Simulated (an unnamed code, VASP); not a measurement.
# GeS: VASP beside the unnamed code

File POSCAR:

```
GeS
1.0
   10.6078054202      0.0000000000      0.0000000000
    0.0000000000      3.6081036216      0.0000000000
    0.0000000000      0.0000000000      4.4223352564
Ge S
4 4
Direct
    0.1250788433      0.2500000000      0.1282278303
    0.3749211567      0.7500000000      0.6282278303
    0.6250788433      0.2500000000      0.3717721697
    0.8749211567      0.7500000000      0.8717721697
    0.8472275933      0.2500000000      0.5118733973
    0.6527724067      0.7500000000      0.0118733973
    0.3472275933      0.2500000000      0.9881266027
    0.1527724067      0.7500000000      0.4881266027
```

File INCAR.step1:

```
SYSTEM = GeS
ALGO = Normal
EDIFF = 1E-5
ENCUT = 550
GGA = PE
GGA_COMPAT = .False.
ISMEAR = 0
LASPH = .True.
LCHARG = .False.
LREAL = .False.
LWAVE = .True.
NBANDS = 50
NELM = 120
PREC = Accurate
SIGMA = 0.01
```

The input INCAR.step2:

```
SYSTEM = GeS
ALGO = Normal
EDIFF = 1E-6
ENCUT = 550
GGA_COMPAT = .False.
ISIF = 2
ISMEAR = 0
ISTART = 1
LASPH = .True.
LCHARG = .True.
LELF = .True.
LMIXTAU = .True.
LREAL = .False.
LVHAR = .True.
LWAVE = .False.
METAGGA = R2SCAN
NBANDS = 50
NELM = 120
PREC = Accurate
SIGMA = 0.01
```

File KPOINTS:

```
k-points
0
Gamma
  4 8 6
  0 0 0
```

Input for the unnamed code:

```yaml
crystal:
  lattice:
    - [10.6078054202, 0.0, 0.0]
    - [0.0, 3.6081036216, 0.0]
    - [0.0, 0.0, 4.4223352564]
  atoms:
    - { symbol: Ge, position: [0.1250788433, 0.25, 0.1282278303] }
    - { symbol: Ge, position: [0.3749211567, 0.75, 0.6282278303] }
    - { symbol: Ge, position: [0.6250788433, 0.25, 0.3717721697] }
    - { symbol: Ge, position: [0.8749211567, 0.75, 0.8717721697] }
    - { symbol: S, position: [0.8472275933, 0.25, 0.5118733973] }
    - { symbol: S, position: [0.6527724067, 0.75, 0.0118733973] }
    - { symbol: S, position: [0.3472275933, 0.25, 0.9881266027] }
    - { symbol: S, position: [0.1527724067, 0.75, 0.4881266027] }
kpoints:
  mp_grid: { grid: [4, 8, 6] }
  band_path:
    path:
      - [0.0, 0.0, 0.0]
      - [0.5, 0.0, 0.0]
      - [0.5, 0.5, 0.0]
      - [0.0, 0.5, 0.0]
      - [0.0, 0.0, 0.5]
      - [0.5, 0.0, 0.5]
      - [0.5, 0.5, 0.5]
      - [0.0, 0.5, 0.5]
    npoints: 1
hamiltonian:
  xc: r2scan
scf:
  occupations: { method: fixed }
  n_extra_bands: 6
output:
  forces: true
  stress: true
  eigenvalues: true
```

Alike in both runs: task single point; functional r2SCAN; k mesh 4 × 8 × 6; no spin polarisation.

```csv
,VASP,unnamed code
version,VASP 6.6.1,unnamed code
potentials or method,"VASP PAW PBE potentials, release 64 (Ge_d, S)","plane waves, PAW"
plane-wave cutoff (eV),550,500
occupations,"gaussian, width 0.01 eV",fixed
valence electrons in the cell,80,80
```

|  | VASP | unnamed code | unnamed code less VASP |
| --- | --- | --- | --- |
| gap on the k mesh at the Fermi level (eV) | 1.30 | 1.30 | -0.002 |
| pressure (GPa) | 0.8 | 0.8 | +0.04 |
| traceless stress, the component that is largest in VASP (GPa) | 0.12 | 0.09 | -0.031 |
| rms of the force components (eV/Å) | 0.016 | 0.011 | -0.0046 |

VASP's potentials were made for PBE, not for r2SCAN. Atom by atom the forces differ by 0.006 eV/Å (rms over components).

How long it took:

|  | VASP | unnamed code |
| --- | --- | --- |
| wall time | not given | 19 s |
| run on | 1 core | 4 threads |
| processor | virtual AMD Turin | Arm Neoverse V2 |
| launch command | `mpirun -np 1 vasp_std > vasp.out` | `dft run input.yaml --threads 4 --pin off --max-ram 7372MiB --backend cpu --events-out ev --progress --plain --runs-dir out` |

Each run was timed once on a shared host, so it is rough. A time includes anything else that the run computed. The unnamed code was a development build.
